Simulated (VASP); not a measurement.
Wanted: the native input for a VASP 6.6.1 run.

```
Task                   : electric field gradients
Functional             : PBE
Potentials or basis    : VASP PAW PBE potentials, release 64 (P)
Cutoff                 : 520 eV
k mesh                 : 11 × 11 × 11
Occupations            : fermi-dirac, width 0.08 eV
Spin                   : no spin polarisation
Dipole correction      : no
Further INCAR settings : ALGO = Normal; EDIFF = 1e-08; NBANDS = 12
```

The structure of P lies in POSCAR:

```
P
1.0
    0.0000000000      2.7938940876      2.7938940876
    2.7938940876      0.0000000000      2.7938940876
    2.7938940876      2.7938940876      0.0000000000
P
2
Direct
    0.0000000000      0.0000000000      0.0000000000
    0.2500000000      0.2500000000      0.2500000000
```

This isn't the form of P at room conditions, which is orthorhombic.

One way to write it, as run:

INCAR

```
PREC = Accurate
ENCUT = 520
EDIFF = 1E-8
ISMEAR = -1
SIGMA = 0.08
LREAL = F
LASPH = T
NELM = 80
ALGO = Normal
ISIF = 2
LWAVE = F
LCHARG = F
GGA = PE
LEFG = T
NBANDS = 12
```

KPOINTS

```
regular mesh
0
Gamma
  11 11 11
```

Potentials or basis: VASP PAW PBE potentials, release 64 (P).

The run is started by

```sh
$ cat potpaw_PBE.64/P/POTCAR > POTCAR
$ mpirun -np 1 vasp_std > vasp.out
```

It gave:

| Property | Result |
| --- | --- |
| Pressure | -2.4 GPa |
| Band gap on the k mesh | zero (bands 5 and 6 overlap by 1.55 eV) |
| Largest electric field gradient by atom | under 0.05 V/Å² on every atom |

It took 23 s on 1 thread of AMD EPYC 7R13 Processor (Zen 3), with other jobs on the host, peak memory 0.14 GiB.
